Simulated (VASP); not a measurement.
# BN: G0W0 quasiparticle levels with r2SCAN

The system is BN.

```xyz
4
Lattice="2.5006 0.0000 0.0000 -1.2503 2.1656 0.0000 0.0000 0.0000 6.5236" Properties=species:S:1:pos:R:3 pbc="T T T"
B     0.0000    1.4437    1.6309
B     1.2503    0.7219    4.8927
N     0.0000    1.4437    4.8927
N     1.2503    0.7219    1.6309
```

- Program: VASP 6.6.1
- Task: G0W0 quasiparticle levels
- Functional: r2SCAN
- Potentials or basis: VASP PAW PBE potentials, release 64 (B_GW, N_GW)
- Cutoff: 500 eV
- k mesh: 6 × 6 × 2
- Occupations: gaussian, width 0.01 eV
- Spin: no spin polarisation
- Dipole correction: no
- GW scheme: G0W0
- GW iterations: 1
- Cutoff of the response function: 60
- Frequency points: 96
- Empty bands: 30
- Further INCAR settings: ALGO = EVGW0; EDIFF = 1e-08; NBANDS = 38

| Quantity | Value |
| --- | --- |
| Quasiparticle gap | 5.91 eV |
| Least direct quasiparticle gap | 6.37 eV |
| Band gap of the starting levels on the mesh | 4.89 eV |
| Least direct gap of the starting levels on the mesh | 5.28 eV |

It took 85 s on 1 thread of Intel(R) Xeon(R) 6975P-C (Granite Rapids) (shared host), peak memory 0.43 GiB.

Caveat: the k points lie up to 0.48 Å⁻¹ apart; bands, screening cutoff and mesh are small and nothing is extrapolated, so the quasiparticle values aren't converged.
